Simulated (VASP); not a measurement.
# Si16F (a cell with a defect) in VASP: single point with PBE+D3(BJ)

Aim: the single point of Si16F (a cell with a defect) with PBE+D3(BJ).

All numbers are computed with VASP 6.6.1; they aren't measurements. Logs are shortened: lines on timing, memory, paths and dates and some standing lists are left out, and cuts for length are marked.

### Step 1. The cell of the first run

The cell holds a defect, 17 atoms: a = 7.679 Å, b = 7.679 Å, c = 7.679 Å, α = 60.00°, β = 60.00°, γ = 60.00°.

### Step 2. Single point, PBE+D3(BJ), collinear spin

Contents of INCAR:

```
SYSTEM = Si16F
PREC = Accurate
ENCUT = 520
EDIFF = 1E-6
ISMEAR = -1
SIGMA = 0.05
LREAL = .FALSE.
LASPH = .TRUE.
NELM = 200
ALGO = Normal
ISIF = 2
LWAVE = .FALSE.
LCHARG = .FALSE.
ISPIN = 2
MAGMOM = 0 0 0 0 0 0 0 0 0 0 0 0 0 0 0 0 1
LORBIT = 11
GGA = PE
IVDW = 12
NBANDS = 54
GGA_COMPAT = .FALSE.
```

Contents of KPOINTS:

```
regular mesh
0
G
  2 2 2
  0 0 0
```

Contents of POSCAR:

```
Si16F
1.0
    0.0000000000      5.4300000000      5.4300000000
    5.4300000000      0.0000000000      5.4300000000
    5.4300000000      5.4300000000      0.0000000000
Si F
16 1
Direct
    0.0124214879     -0.0019606256     -0.0103920586
    0.1363868102      0.1221124311      0.1188120442
    0.0112427275     -0.0031954650      0.4945592120
    0.1371432895      0.1227251639      0.6171255122
    0.0124453613      0.4993569893     -0.0104399689
    0.1244774347      0.6279916029      0.1189355881
    0.0004399795      0.4997517683      0.4994621400
    0.1371697944      0.6224263344      0.6170814806
    0.5136280703     -0.0018327766     -0.0105355296
    0.6423293253      0.1102189601      0.1187597351
    0.5141346283     -0.0137282197      0.4992274798
    0.6368314655      0.1228495694      0.6169231763
    0.4976417632      0.4833735583      0.0350095442
    0.6423546496      0.6281118028      0.1187331864
    0.5141715930      0.4998232014      0.4992265165
    0.6278818113      0.6137851238      0.6440613994
    0.3974863887      0.3831389013      0.3357040324
```

Potentials or basis: VASP PAW PBE potentials, release 64 (Si, F).

The run is started by

```bash
$ cat potpaw_PBE.64/Si/POTCAR potpaw_PBE.64/F/POTCAR > POTCAR
$ mpirun -np 1 vasp_std > vasp.out
```

OUTCAR:

```text
SYSTEM = Si16F
   PREC = Accurate
   ENCUT = 520
   EDIFF = 1E-6
   ISMEAR = -1
   LREAL = .FALSE.
   LASPH = .TRUE.
   NELM = 200
   ISIF = 2
   ISPIN = 2
   LORBIT = 11
   GGA = PE
   IVDW = 12
 IVDW          = 12

 ion  position               nearest neighbor table
   1  0.012  0.998  0.990-   6 2.32  10 2.32   4 2.34   2 2.37
   2  0.136  0.122  0.119-   3 2.36   1 2.37   9 2.37   5 2.37
   3  0.011  0.997  0.495-   8 2.35   4 2.35  12 2.35   2 2.36
   4  0.137  0.123  0.617-   1 2.34   3 2.35  11 2.36   7 2.37
   5  0.012  0.499  0.990-   6 2.32  14 2.32   8 2.34   2 2.37
   6  0.124  0.628  0.119-   5 2.32   1 2.32  13 2.36   7 2.39
   7  0.000  0.500  0.499-  16 2.34   8 2.37   4 2.37   6 2.39  17 2.50
   8  0.137  0.622  0.617-   5 2.34   3 2.35  15 2.36   7 2.37
   9  0.514  0.998  0.989-  10 2.32  14 2.32  12 2.34   2 2.37
  10  0.642  0.110  0.119-   9 2.32   1 2.32  13 2.36  11 2.39
  11  0.514  0.986  0.499-  16 2.34  12 2.36   4 2.36  10 2.39  17 2.50
  12  0.637  0.123  0.617-   9 2.34   3 2.35  11 2.36  15 2.36
  13  0.498  0.483  0.035-  17 1.89   6 2.36  10 2.36  14 2.36  16 2.45
  14  0.642  0.628  0.119-   9 2.32   5 2.32  13 2.36  15 2.39
  15  0.514  0.500  0.499-  16 2.34  12 2.36   8 2.36  14 2.39  17 2.50
  16  0.628  0.614  0.644-  11 2.34  15 2.34   7 2.34  13 2.45
  17  0.397  0.383  0.336-  13 1.89  11 2.50  15 2.50   7 2.50

  LATTYP: Found a face centered cubic cell.
 ALAT       =    10.8600000000

  Lattice vectors:

 A1 = (   0.0000000000,   5.4300000000,   5.4300000000)
 A2 = (   5.4300000000,   0.0000000000,   5.4300000000)
 A3 = (   5.4300000000,   5.4300000000,   0.0000000000)

Analysis of symmetry for initial positions (statically):
=====================================================================
 Subroutine PRICEL returns:
 Original cell was already a primitive cell.

 Routine SETGRP: Setting up the symmetry group for a
 face centered cubic supercell.

 Subroutine GETGRP returns: Found  1 space group operations
 (whereof  1 operations were pure point group operations)
 out of a pool of 48 trial point group operations.

The static configuration has the point symmetry C_1 .

Analysis of symmetry for dynamics (positions and initial velocities):
=====================================================================
 Subroutine PRICEL returns:
 Original cell was already a primitive cell.

 Routine SETGRP: Setting up the symmetry group for a
 face centered cubic supercell.

 Subroutine GETGRP returns: Found  1 space group operations
 (whereof  1 operations were pure point group operations)
 out of a pool of 48 trial point group operations.

The dynamic configuration has the point symmetry C_1 .

Analysis of structural, dynamic, and magnetic symmetry:
=====================================================================
 Subroutine PRICEL returns:
 Original cell was already a primitive cell.

 Routine SETGRP: Setting up the symmetry group for a
 face centered cubic supercell.

 Subroutine GETGRP returns: Found  1 space group operations
 (whereof  1 operations were pure point group operations)
 out of a pool of 48 trial point group operations.

The overall configuration has the point symmetry C_1 .

 Subroutine INISYM returns: Found  1 space group operations
 (whereof  1 operations are pure point group operations),
 and found     1 'primitive' translations

----------------------------------------------------------------------------------------

                                     Primitive cell

  volume of cell :     320.2060

  direct lattice vectors                    reciprocal lattice vectors
     0.000000000  5.430000000  5.430000000    -0.092081031  0.092081031  0.092081031
     5.430000000  0.000000000  5.430000000     0.092081031 -0.092081031  0.092081031
     5.430000000  5.430000000  0.000000000     0.092081031  0.092081031 -0.092081031

  length of vectors
     7.679179644  7.679179644  7.679179644     0.159489025  0.159489025  0.159489025

  position of ions in fractional coordinates (direct lattice)
     0.012421488  0.998039374  0.989607941
     0.136386810  0.122112431  0.118812044
     0.011242727  0.996804535  0.494559212
     0.137143290  0.122725164  0.617125512
[... 74 lines left out ...]
   dimension x,y,z NGXF=   120 NGYF=  120 NGZF=  120
   ions per type =              16   1
   NGX,Y,Z   is equivalent  to a cutoff of  12.99, 12.99, 12.99 a.u.
   NGXF,Y,Z  is equivalent  to a cutoff of  25.98, 25.98, 25.98 a.u.
 SYSTEM =  Si16F
   PREC   = accura    normal or accurate (medium, high low for compatibility)
   ISTART =      0    job   : 0-new  1-cont  2-samecut
   ICHARG =      2    charge: 1-file 2-atom 10-const
   ISPIN  =      2    spin polarized calculation?
   LNONCOLLINEAR =      F non collinear calculations
   LSORBIT =      F    spin-orbit coupling
   LASPH  =      T    aspherical Exc in radial PAW
   ENCUT  =  520.0 eV  38.22 Ry    6.18 a.u.  14.28 14.28 14.28*2*pi/ulx,y,z
   NELM   =    200;   NELMIN=  2; NELMDL= -5     # of ELM steps
   EDIFF  = 0.1E-05   stopping-criterion for ELM
   LREAL  =      F    real-space projection
   EDIFFG = 0.1E-04   stopping-criterion for IOM
   NSW    =      0    number of steps for IOM
   IBRION =     -1    ionic relax: 0-MD 1-quasi-New 2-CG
   NFREE  =      0    steps in history (QN), initial steepest desc. (CG)
   ISIF   =      2    stress and relaxation
   ISYM   =      2    0-nonsym 1-usesym 2-fastsym
   POTIM  = 0.5000    time-step for ionic-motion
   TEBEG  =    0.0;   TEEND  =   0.0 temperature during run
   PSTRESS=    0.0 pullay stress
   NELECT =      71.0000    total number of electrons
   NUPDOWN=      -1.0000    fix difference up-down
   EMIN   =  10.00;   EMAX   =-10.00  energy-range for DOS
   EFERMI =   0.00;   METHOD = LEGACY
   ISMEAR =    -1;   SIGMA  =   0.05  broadening in eV -4-tet -1-fermi 0-gaus
   EFERMI_NEDOS =   21; number of points for ismear=-14 and -15
   IALGO  =     38    algorithm
   IMIX   =      4    mixing-type and parameters
     AMIX     =   0.40;   BMIX     =  1.00
     AMIX_MAG =   1.60;   BMIX_MAG =  1.00
  volume/ion in A,a.u.               =      18.84       127.11
  Fermi-wavevector in a.u.,A,eV,Ry     =   0.990873  1.872478 13.358586  0.981828
  Thomas-Fermi vector in A             =   2.122574
   LORBIT       =     11    0 simple, 1 ext, 2 COOP (PROOUT), +10 PAW based schemes
   GGA     = PE    functional components
   LHFCALC =     F    Hartree Fock is set to
   AEXX    =    0.0000 exact exchange contribution
   IVDW    =    12    specifies the selected vdW correction
   LEPSILON=     F    determine dielectric tensor
   LRPA    =     F    only Hartree local field effects (RPA)
 spin polarized calculation
  energy-cutoff  :      520.00
  volume of cell :      320.21
 maximum number of plane-waves:      8646
 NGX is ok and might be reduce to    60

 number of electron      70.9999996 magnetization       0.0007836

 number of electron      70.9999996 magnetization      -0.0000327

 Free energy of the ion-electron system (eV)
  ---------------------------------------------------
  ext. energy  EPLUGINS =         0.00000000
  ---------------------------------------------------
  free energy    TOTEN  =       -88.31894950 eV

  energy without entropy =      -88.29084891  energy(sigma->0) =      -88.30489921

 E-fermi :   5.8398     XC(G=0):  -9.5374

 val. band max:        5.8095136321   @ k =   0.5000   0.0000   0.0000
 cond. band min:       6.0146393206   @ k =   0.0000   0.0000   0.0000
 fundamental gap:      0.2051256885
 Fermi energy:         5.8397797602

 spin component 1

 k-point     1 :       0.0000    0.0000    0.0000
  band No.  band energies     occupation
      1     -18.2660      1.00000
      2      -5.8425      1.00000
      3      -4.0127      1.00000
      4      -3.8086      1.00000
      5      -3.8082      1.00000
      6      -3.4963      1.00000
[... 389 lines left out ...]
     46      10.2604      0.00000
     47      10.2877      0.00000
 Fermi energy:         5.8397797602

 spin component 2

 k-point     1 :       0.0000    0.0000    0.0000
  band No.  band energies     occupation
      1     -18.2660      1.00000
      2      -5.8425      1.00000
      3      -4.0128      1.00000
      4      -3.8086      1.00000
      5      -3.8082      1.00000
      6      -3.4963      1.00000
[... 389 lines left out ...]
     46      10.2604      0.00000
     47      10.2877      0.00000
 [bands above 47 left out]

------------------------ aborting loop because EDIFF is reached ----------------------------------------

 Edisp (eV)   -5.17805

 E8    (eV) :    -2.1305

  FORCE on cell =-STRESS in cart. coord.  units (eV):
  Direction    XX          YY          ZZ          XY          YZ          ZX
  --------------------------------------------------------------------------------------
  -------------------------------------------------------------------------------------
  Total       3.91373     3.91873     3.91418    -0.99376     0.99200     1.00359
  in kB      19.58266    19.60769    19.58492    -4.97235     4.96354     5.02152
  external pressure =       19.59 kB  Pullay stress =        0.00 kB

 VOLUME and BASIS-vectors are now :
 -----------------------------------------------------------------------------
  energy-cutoff  :      520.00
  volume of cell :      320.21
      direct lattice vectors                 reciprocal lattice vectors
     0.000000000  5.430000000  5.430000000    -0.092081031  0.092081031  0.092081031
     5.430000000  0.000000000  5.430000000     0.092081031 -0.092081031  0.092081031
     5.430000000  5.430000000  0.000000000     0.092081031  0.092081031 -0.092081031

 POSITION                                       TOTAL-FORCE (eV/Angst)
 -----------------------------------------------------------------------------------
     10.79292      5.44102      5.48680        -0.001840     -0.005143     -0.006588
      1.30822      1.38573      1.40365        -0.006617     -0.005183      0.006565
      8.09811      2.74650      5.47370         0.013479      0.010474     -0.012717
      4.01739      4.09568      1.41109        -0.004741     -0.008334     -0.004272
      8.08482      5.44089      2.77909         0.007070     -0.005053      0.001169
      4.05581      1.32173      4.08591        -0.000824      0.012054      0.001006
[... 9 lines left out ...]
      6.83011      6.90665      6.74225         0.010811      0.017924     -0.013252
      3.90332      3.98122      4.23880         0.024805      0.024541     -0.025620
 -----------------------------------------------------------------------------------
    total drift:                                0.000842      0.000420     -0.000894

  FREE ENERGIE OF THE ION-ELECTRON SYSTEM (eV)
  ---------------------------------------------------
  free  energy   TOTEN  =       -93.4969973406 eV

  energy  without entropy=      -93.4688967464  energy(sigma->0) =      -93.48294704

 total charge

# of ion       s       p       d       tot
------------------------------------------
    1        0.744   0.967   0.000   1.710
    2        0.742   0.945   0.000   1.687
    3        0.743   0.956   0.000   1.698
    4        0.748   0.947   0.000   1.695
    5        0.744   0.967   0.000   1.710
    6        0.755   0.952   0.000   1.707
[... 9 lines left out ...]
   16        0.759   0.953   0.000   1.712
   17        1.759   4.355   0.000   6.114
--------------------------------------------------
tot         13.723  19.466   0.000  33.189

 magnetization (x)

# of ion       s       p       d       tot
------------------------------------------
    1        0.000   0.000   0.000   0.000
    2       -0.000  -0.000   0.000  -0.000
    3        0.000   0.000   0.000   0.000
    4        0.000   0.000   0.000   0.000
    5        0.000   0.000   0.000   0.000
    6        0.000  -0.000   0.000   0.000
[... 9 lines left out ...]
   16       -0.000  -0.000   0.000  -0.000
   17       -0.000  -0.000   0.000  -0.000
--------------------------------------------------
tot          0.000  -0.000   0.000  -0.000
```

Run time: 12 min. Hardware: 1 thread of Oxide Virtual Turin-like, shared host; peak memory 0.71 GiB.

What came out:

* Free energy: -93.4970 eV
* Pressure: 2.0 GPa
* Largest force: 0.065 eV/Å
* Net moment: 0.00 μB per cell
* Valence electrons inside the program's atomic spheres: Si 1.71, 1.69, 1.70, 1.67, 1.62 (each value once); F 6.11
* Dispersion energy per atom: -0.305 eV

Forces in eV/Å, atoms in the order of the input:
```
Si  -0.002 -0.005 -0.007
Si  -0.007 -0.005  0.007
Si   0.013  0.010 -0.013
Si  -0.005 -0.008 -0.004
Si   0.007 -0.005  0.001
Si  -0.001  0.012  0.001
Si  -0.005 -0.001  0.005
Si   0.004 -0.007  0.005
Si  -0.005  0.005  0.005
Si   0.010 -0.001  0.004
Si   0.000 -0.004  0.003
Si  -0.004  0.010  0.005
Si  -0.037 -0.037  0.039
Si  -0.003 -0.001 -0.011
Si  -0.003 -0.005  0.000
Si   0.011  0.018 -0.013
F    0.025  0.025 -0.026
```

Caveat: the k points lie up to 0.50 Å⁻¹ apart.
